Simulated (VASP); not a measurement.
# BeS (P6_3/mmc) in VASP: G0W0 quasiparticle levels with PBE

Aim: the G0W0 quasiparticle levels of BeS with PBE.

Program: VASP 6.6.1. These are calculated values, not measurements. Logs are shortened: lines on timing, memory, paths and dates and some standing lists are left out, and cuts for length are marked.

## 1. The cell of the first run

The structure is hexagonal, space group P6_3/mmc (No. 194). Conventional cell: a = 3.300 Å, b = 3.300 Å, c = 5.255 Å, α = 90.00°, β = 90.00°, γ = 120.00°. Within 3.1 Å of Be (site symmetry -3m) lie 6 S at 2.31 Å and 2 Be at 2.63 Å. Within 3.1 Å of S (site symmetry -6m2) lie 6 Be at 2.31 Å.

## 2. G0W0 quasiparticle levels, PBE

POSCAR

```
BeS
1.0
    3.3002359550      0.0000000000      0.0000000000
   -1.6501179775      2.8580881755      0.0000000000
    0.0000000000      0.0000000000      5.2552221164
Be S
2 2
Direct
    0.0000000000      0.0000000000      0.0000000000
    0.0000000000      0.0000000000      0.5000000000
    0.3333333333      0.6666666667      0.2500000000
    0.6666666667      0.3333333333      0.7500000000
```

INCAR.step1

```
  ALGO = Normal
  EDIFF = 1E-8
  ENCUT = 500
  GGA = PE
  ISMEAR = 0
  LASPH = True
  LCHARG = False
  LREAL = False
  LWAVE = True
  NELM = 80
  PREC = Accurate
  SIGMA = 0.01
```

INCAR.step2

```
  ALGO = Exact
  EDIFF = 1E-8
  ENCUT = 500
  GGA = PE
  ISMEAR = 0
  ISTART = 1
  LASPH = True
  LCHARG = False
  LOPTICS = True
  LREAL = False
  LWAVE = True
  NBANDS = 73
  NELM = 1
  PREC = Accurate
  SIGMA = 0.01
```

INCAR.step3

```
  ALGO = EVGW0
  EDIFF = 1E-8
  ENCUT = 500
  ENCUTGW = 150.0
  GGA = PE
  ISMEAR = 0
  ISTART = 1
  LASPH = True
  LCHARG = False
  LREAL = False
  LWAVE = False
  NBANDS = 73
  NBANDSGW = 16
  NELMGW = 1
  NOMEGA = 96
  OMEGAMAX = 30
  PREC = Accurate
  PRECFOCK = Fast
  SIGMA = 0.01
```

KPOINTS

```
k-points
0
Gamma
  6 6 2
```

Potentials or basis: VASP PAW PBE potentials, release 64 (Be_GW, S_GW).

Command:

```bash
cat potpaw_PBE.64/Be_GW/POTCAR potpaw_PBE.64/S_GW/POTCAR > POTCAR
cp INCAR.step1 INCAR
mpirun -np 1 vasp_std > vasp.out
cp INCAR.step2 INCAR
mpirun -np 1 vasp_std > vasp.out
cp INCAR.step3 INCAR
mpirun -np 1 vasp_std > vasp.out
```

OUTCAR:

```text
EDIFF = 1E-8
   ENCUT = 500
   ENCUTGW = 150.0
   GGA = PE
   ISMEAR = 0
   ISTART = 1
   LASPH = True
   LREAL = False
   NELMGW = 1
   PREC = Accurate
   PRECFOCK = Fast

 ion  position               nearest neighbor table
   1  0.000  0.000  0.000-   3 2.31   4 2.31   3 2.31   4 2.31   4 2.31   3 2.31
   2  0.000  0.000  0.500-   3 2.31   4 2.31   3 2.31   4 2.31   4 2.31   3 2.31
   3  0.333  0.667  0.250-   1 2.31   2 2.31   1 2.31   2 2.31   1 2.31   2 2.31
   4  0.667  0.333  0.750-   1 2.31   2 2.31   1 2.31   2 2.31   1 2.31   2 2.31

  LATTYP: Found a hexagonal cell.
 ALAT       =     3.3002359550
 C/A-ratio  =     1.5923776930

  Lattice vectors:

 A1 = (   3.3002359550,   0.0000000000,   0.0000000000)
 A2 = (  -1.6501179775,   2.8580881755,   0.0000000000)
 A3 = (   0.0000000000,   0.0000000000,   5.2552221164)

Analysis of symmetry for initial positions (statically):
=====================================================================
 Subroutine PRICEL returns:
 Original cell was already a primitive cell.

 Routine SETGRP: Setting up the symmetry group for a
 hexagonal supercell.

 Subroutine GETGRP returns: Found 24 space group operations
 (whereof 12 operations were pure point group operations)
 out of a pool of 24 trial point group operations.

The static configuration has the point symmetry D_3d.
 The point group associated with its full space group is D_6h.

Analysis of symmetry for dynamics (positions and initial velocities):
=====================================================================
 Subroutine PRICEL returns:
 Original cell was already a primitive cell.

 Routine SETGRP: Setting up the symmetry group for a
 hexagonal supercell.

 Subroutine GETGRP returns: Found 24 space group operations
 (whereof 12 operations were pure point group operations)
 out of a pool of 24 trial point group operations.

The dynamic configuration has the point symmetry D_3d.
 The point group associated with its full space group is D_6h.

 Subroutine INISYM returns: Found 24 space group operations
 (whereof 12 operations are pure point group operations),
 and found     1 'primitive' translations

----------------------------------------------------------------------------------------

                                     Primitive cell

  volume of cell :      49.5692

  direct lattice vectors                    reciprocal lattice vectors
     3.300235955  0.000000000  0.000000000     0.303008637  0.174942118  0.000000000
    -1.650117978  2.858088175  0.000000000     0.000000000  0.349884237  0.000000000
     0.000000000  0.000000000  5.255222116     0.000000000  0.000000000  0.190286914

  length of vectors
     3.300235955  3.300235955  5.255222116     0.349884237  0.349884237  0.190286914

  position of ions in fractional coordinates (direct lattice)
     0.000000000  0.000000000  0.000000000
     0.000000000  0.000000000  0.500000000
     0.333333333  0.666666667  0.250000000
     0.666666667  0.333333333  0.750000000

  ion indices of the primitive-cell ions
   primitive index   ion index
                 1           1
                 2           2
                 3           3
                 4           4

----------------------------------------------------------------------------------------

 KPOINTS: k-points

Automatic generation of k-mesh.
 Grid dimensions read from file:
 generate k-points for:    6    6    2

 Generating k-lattice:

  Cartesian coordinates                     Fractional coordinates (reciprocal lattice)
     0.050501440  0.029157020  0.000000000     0.166666667  0.000000000  0.000000000
     0.000000000  0.058314039  0.000000000     0.000000000  0.166666667  0.000000000
     0.000000000  0.000000000  0.095143457     0.000000000  0.000000000  0.500000000

  Length of vectors
     0.058314039  0.058314039  0.095143457

  Shift w.r.t. Gamma in fractional coordinates (k-lattice)
     0.000000000  0.000000000  0.000000000

 Subroutine IBZKPT returns following result:
 ===========================================

 Found     14 irreducible k-points:

 Following reciprocal coordinates:
            Coordinates               Weight
  0.000000  0.000000  0.000000      1.000000
  0.166667  0.000000  0.000000      6.000000
  0.333333  0.000000  0.000000      6.000000
  0.500000 -0.000000  0.000000      3.000000
  0.166667  0.166667  0.000000      6.000000
  0.333333  0.166667  0.000000     12.000000
  0.333333  0.333333  0.000000      2.000000
  0.000000  0.000000  0.500000      1.000000
  0.166667  0.000000  0.500000      6.000000
  0.333333  0.000000  0.500000      6.000000
  0.500000 -0.000000  0.500000      3.000000
  0.166667  0.166667  0.500000      6.000000
  0.333333  0.166667  0.500000     12.000000
  0.333333  0.333333  0.500000      2.000000
   k-points           NKPTS =     14   k-points in BZ     NKDIM =     72   number of bands    NBANDS=     73
   number of dos      NEDOS =    301   number of ions     NIONS =      4
   total plane-waves  NPLWV =  23040
   dimension x,y,z NGX =    24 NGY =   24 NGZ =   40
   dimension x,y,z NGXF=    48 NGYF=   48 NGZF=   80
   ions per type =               2   2
   NGX,Y,Z   is equivalent  to a cutoff of  12.09, 12.09, 12.65 a.u.
   NGXF,Y,Z  is equivalent  to a cutoff of  24.18, 24.18, 25.31 a.u.
 SYSTEM =  unknown system
   PREC   = accura    normal or accurate (medium, high low for compatibility)
   ISTART =      1    job   : 0-new  1-cont  2-samecut
   ICHARG =      0    charge: 1-file 2-atom 10-const
   ISPIN  =      1    spin polarized calculation?
   LNONCOLLINEAR =      F non collinear calculations
   LSORBIT =      F    spin-orbit coupling
   LASPH  =      T    aspherical Exc in radial PAW
   ENCUT  =  500.0 eV  36.75 Ry    6.06 a.u.   6.02  6.02  9.58*2*pi/ulx,y,z
   NELM   =     60;   NELMIN=  2; NELMDL=  0     # of ELM steps
   EDIFF  = 0.1E-07   stopping-criterion for ELM
   LREAL  =      F    real-space projection
   EDIFFG = 0.1E-06   stopping-criterion for IOM
   NSW    =      0    number of steps for IOM
   IBRION =     -1    ionic relax: 0-MD 1-quasi-New 2-CG
   NFREE  =      0    steps in history (QN), initial steepest desc. (CG)
   ISIF   =      0    stress and relaxation
   ISYM   =      3    0-nonsym 1-usesym 2-fastsym
   POTIM  = 0.5000    time-step for ionic-motion
   TEBEG  =    0.0;   TEEND  =   0.0 temperature during run
   PSTRESS=    0.0 pullay stress
   NELECT =      16.0000    total number of electrons
   NUPDOWN=      -1.0000    fix difference up-down
   EMIN   =  10.00;   EMAX   =-10.00  energy-range for DOS
   EFERMI =   0.00;   METHOD = LEGACY
   ISMEAR =     0;   SIGMA  =   0.01  broadening in eV -4-tet -1-fermi 0-gaus
   EFERMI_NEDOS =   21; number of points for ismear=-14 and -15
   IALGO  =     38    algorithm
   IMIX   =      4    mixing-type and parameters
     AMIX     =   0.40;   BMIX     =  1.00
     AMIX_MAG =   1.60;   BMIX_MAG =  1.00
  volume/ion in A,a.u.               =      12.39        83.63
  Fermi-wavevector in a.u.,A,eV,Ry     =   1.122994  2.122152 17.158531  1.261116
  Thomas-Fermi vector in A             =   2.259658
   LORBIT       =      0    0 simple, 1 ext, 2 COOP (PROOUT), +10 PAW based schemes
   GGA     = PE    functional components
   LHFCALC =     T    Hartree Fock is set to
   PRECFOCK=fast      Normal, Fast or Accurate (Low or Medium for compatibility)
   ENCUT4O =  -1.0   cutoff for four orbital integrals eV
   NKREDX  =     1    reduce k-point grid by
   NKREDY  =     1    reduce k-point grid by
   NKREDZ  =     1    reduce k-point grid by
   AEXX    =    1.0000 exact exchange contribution
   HFSCREEN=    0.0000 screening length (either q_TF or 0.3 A-1)
   HFSCREENC=   0.0000 screening length for correlation (either q_TF or 0.3 A-1)
   ENCUTFOCK=  -1.0 apply spherical cutoff to Coloumb kernel
   IVDW    =     0    specifies the selected vdW correction
   LEPSILON=     F    determine dielectric tensor
   LRPA    =     F    only Hartree local field effects (RPA)
   LRPAFORCE           =     F    calculate RPA forces
   ENCUTGW             = 150.0    cutoff for response function in eV
   ENCUTGWSOFT         = 120.0    soft cutoff for Coulomb kernel in GW response function in eV
   ENCUTLF             =  -1.0    cutoff for local field effects
   NELMGW              =     1    number of iterations in solving QP/BSE equation
   NELMHF              =     1    number of iterations in the inner HF iteration
   NKREDLFX            =     1    NKREDLFY  =   1   NKREDLFZ  =   1
 non-spin polarized calculation
 Gauss-broadening in eV      SIGMA  =   0.01
  energy-cutoff  :      500.00
  volume of cell :       49.57
 maximum number of plane-waves:      1284
  NGX = 14; NGY = 14; NGZ = 24
   NGX = 13   NGY = 13   NGZ = 19
 maximum number of plane-waves:       222
 NGX is ok and might be reduce to    14

 QP shifts <psi_nk| G(iteration)W_0 |psi_nk>: iteration 1
 for sc-GW calculations column KS-energies equals QP-energies in previous step
 and V_xc(KS)=  KS-energies - (<T + V_ion + V_H > + <T+V_H+V_ion>^1  + <V_x>^1)

 k-point   1 :       0.0000    0.0000    0.0000
  band No.  KS-energies  QP-energies   sigma(KS)   V_xc(KS)     V^pw_x(r,r')   Z            occupation Imag(sigma)

      1      -8.9465      -9.4172     -13.3632     -12.6693     -21.3504       0.6783       2.0000       1.5106
      2      -6.5858      -6.9420     -13.9800     -13.4849     -21.2954       0.7195       2.0000       1.2062
      3      -0.9428      -1.5091     -12.2629     -11.4681     -16.7581       0.7124       2.0000       0.3574
      4       5.4801       5.1402     -13.6401     -13.1999     -15.7297       0.7721       2.0000       0.0649
      5       5.4801       5.1402     -13.6401     -13.1999     -15.7297       0.7721       2.0000       0.0649
      6       5.5179       5.2006     -14.0202     -13.6095     -16.0596       0.7724       2.0000       0.0631
[... 8 lines left out ...]
     15      14.6715      15.3388     -10.0413     -10.8942      -5.2807       0.7824       0.0000      -0.1408
     16      15.6264      16.3535     -10.2385     -11.1697      -5.3949       0.7808       0.0000      -0.1561

 k-point   2 :       0.1667    0.0000    0.0000
  band No.  KS-energies  QP-energies   sigma(KS)   V_xc(KS)     V^pw_x(r,r')   Z            occupation Imag(sigma)

      1      -8.5912      -9.0529     -13.4159     -12.7461     -21.2963       0.6894       2.0000       1.4739
      2      -6.3139      -6.6535     -14.0688     -13.5955     -21.3112       0.7176       2.0000       1.1532
      3      -0.5919      -1.1528     -12.2923     -11.5095     -16.6134       0.7166       2.0000       0.3230
      4       2.9343       2.4716     -13.0013     -12.3864     -15.8092       0.7524       2.0000       0.1092
      5       4.2336       3.8245     -13.3417     -12.8058     -15.7687       0.7634       2.0000       0.0810
      6       4.3852       4.0105     -13.5459     -13.0569     -15.8346       0.7661       2.0000       0.0772
[... 8 lines left out ...]
     15      14.2987      14.9114     -10.2397     -11.0301      -5.4091       0.7751       0.0000      -0.1464
     16      15.3756      16.0335      -9.7850     -10.6550      -4.1950       0.7562       0.0000      -0.2524
[... 208 lines left out ...]
      5       2.0126       1.5148     -12.7226     -12.0534     -15.8448       0.7439       2.0000       0.1385
      6       2.0126       1.5148     -12.7226     -12.0534     -15.8448       0.7439       2.0000       0.1385
[... 8 lines left out ...]
     15      16.4378      17.1206     -10.0265     -10.9292      -4.3125       0.7564       0.0000      -0.2899
     16      16.4378      17.1206     -10.0265     -10.9292      -4.3125       0.7564       0.0000      -0.2899

 k-point  14 :       0.3333    0.3333    0.5000
  band No.  KS-energies  QP-energies   sigma(KS)   V_xc(KS)     V^pw_x(r,r')   Z            occupation Imag(sigma)

      1      -5.9242      -6.2327     -14.2684     -13.8355     -21.4294       0.7125       2.0000       1.0873
      2      -5.9242      -6.2327     -14.2684     -13.8355     -21.4294       0.7125       2.0000       1.0873
      3       0.2224      -0.3537     -12.4511     -11.6587     -16.2755       0.7271       2.0000       0.2265
      4       0.2224      -0.3537     -12.4511     -11.6587     -16.2755       0.7271       2.0000       0.2265
      5       0.2463      -0.2876     -12.3194     -11.5834     -16.1841       0.7253       2.0000       0.2401
      6       0.2463      -0.2876     -12.3194     -11.5834     -16.1841       0.7253       2.0000       0.2401
[... 8 lines left out ...]
     15      16.5892      17.2095      -9.8407     -10.6458      -4.4194       0.7706       0.0000      -0.2627
     16      16.5892      17.2095      -9.8407     -10.6458      -4.4194       0.7706       0.0000      -0.2627
```

Wall time 2.8 min (1 thread of Intel Xeon 6975P-C (Granite Rapids), shared host); peak memory 0.66 GiB.

What came out:

```
Quasiparticle gap                                   : 2.14 eV
Least direct quasiparticle gap                      : 4.33 eV
Band gap of the starting levels on the mesh         : 1.45 eV
Least direct gap of the starting levels on the mesh : 3.45 eV
```

Caveat: the k points lie up to 0.60 Å⁻¹ apart; bands, screening cutoff and mesh are small and nothing is extrapolated, so the quasiparticle values aren't converged.
